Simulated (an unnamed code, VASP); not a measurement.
# Two plane-wave programs on P

File POSCAR:

```
P
1.0
    6.0649442370      0.0000000000      0.0000000000
    0.0000000000      6.0649442370      0.0000000000
    0.0000000000      0.0000000000      6.0649442370
P
8
Direct
    0.5000000000      0.5000000000      0.5000000000
    0.0000000000      0.0000000000      0.0000000000
    0.2500000000      0.0000000000      0.5000000000
    0.5000000000      0.2500000000      0.0000000000
    0.5000000000      0.7500000000      0.0000000000
    0.7500000000      0.0000000000      0.5000000000
    0.0000000000      0.5000000000      0.7500000000
    0.0000000000      0.5000000000      0.2500000000
```

The input INCAR.step1:

```
ALGO = Normal
EDIFF = 1E-4
ENCUT = 520
GGA = PE
ISMEAR = 0
LASPH = T
LCHARG = F
LREAL = F
LWAVE = T
NBANDS = 30
NELM = 100
PREC = Accurate
SIGMA = 0.1
```

The input INCAR.step2:

```
ALGO = Normal
EDIFF = 1E-7
ENCUT = 520
ISIF = 2
ISMEAR = 0
ISTART = 1
LASPH = T
LCHARG = F
LMIXTAU = T
LREAL = F
LWAVE = F
METAGGA = R2SCAN
NBANDS = 30
NELM = 100
PREC = Accurate
SIGMA = 0.1
```

KPOINTS

```
k-points
0
Gamma
  4 4 4
```

Input for the unnamed code:

```yaml
crystal:
  lattice:
    - [6.064944237, 0.0, 0.0]
    - [0.0, 6.064944237, 0.0]
    - [0.0, 0.0, 6.064944237]
  atoms:
    - { symbol: P, position: [0.5, 0.5, 0.5] }
    - { symbol: P, position: [0.0, 0.0, 0.0] }
    - { symbol: P, position: [0.25, 0.0, 0.5] }
    - { symbol: P, position: [0.5, 0.25, 0.0] }
    - { symbol: P, position: [0.5, 0.75, 0.0] }
    - { symbol: P, position: [0.75, 0.0, 0.5] }
    - { symbol: P, position: [0.0, 0.5, 0.75] }
    - { symbol: P, position: [0.0, 0.5, 0.25] }
basis:
  ecutwfc: 500
kpoints:
  mp_grid: { grid: [4, 4, 4] }
hamiltonian:
  xc: r2scan
scf:
  occupations: { method: gaussian, width: 0.1 }
  lower_state_search: "off"
output:
  forces: true
  stress: true
  eigenvalues: true
```

Alike in both runs: task single point; functional r2SCAN; k mesh 4 × 4 × 4; occupations gaussian, width 0.1 eV; no spin polarisation.

|  | VASP | unnamed code |
| --- | --- | --- |
| version | VASP 6.6.1 | unnamed code |
| potentials or method | VASP PAW PBE potentials, release 64 (P) | scalar-relativistic, plane waves, PAW |
| plane-wave cutoff (eV) | 520 | 500 |
| valence electrons in the cell | 40 | 40 |

```csv
,VASP,unnamed code,unnamed code less VASP
gap on the k mesh at the Fermi level (eV),none,none,-
pressure (GPa),-16.4,-16.4,0.00
```

VASP's potentials were made for PBE, not for r2SCAN. A gap of «none» marks a metal or a gap that the smearing closes. With one functional, cell and mesh, what is left measures potentials, basis and numerics.
